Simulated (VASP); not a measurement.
Input of a VASP 6.6.1 run:

The input INCAR:

```
SYSTEM = AcSi2
PREC = Accurate ; ENCUT = 600
EDIFF = 1E-7 ; ISMEAR = 0
SIGMA = 0.05 ; LREAL = .False.
LASPH = .True. ; NELM = 100
ALGO = Normal ; ISIF = 4
LWAVE = .False. ; LCHARG = .False.
GGA = PS ; IBRION = 2
NSW = 60 ; EDIFFG = -0.01
```

File KPOINTS:

```
regular mesh
0
Gamma
  8 8 8
  0 0 0
```

Contents of POSCAR:

```
AcSi2
1.0
    4.1440802683      0.0000000000      0.0000000000
   -2.0720401342      3.5888787877      0.0000000000
    0.0000000000      0.0000000000      4.5844426060
Ac Si
1 2
Direct
    0.0000000000      0.0000000000      0.0000000000
    0.3333333333      0.6666666667      0.5000000000
    0.6666666667      0.3333333333      0.5000000000
```

Potentials or basis: VASP PAW PBE potentials, release 64 (Ac, Si).

Run with:

```sh
$ cat potpaw_PBE.64/Ac/POTCAR potpaw_PBE.64/Si/POTCAR > POTCAR
$ mpirun -np 1 vasp_std > vasp.out
```

(1) Predict the band gap on the k mesh.

Results:

(1) zero (an odd number of electrons rules out a gap without spin polarisation).

Caveat: spin-orbit coupling is left out, which moves the levels of the heavy elements; an odd number of electrons without spin polarisation forces a metal; a magnetic or distorted state may lie lower.

Timing: the PBEsol cell relaxation behind this (3 atoms in its input) needed 57 s of wall time on one MPI rank of Intel Xeon 6975P-C (Granite Rapids). The host was shared with other jobs, which can slow a run.
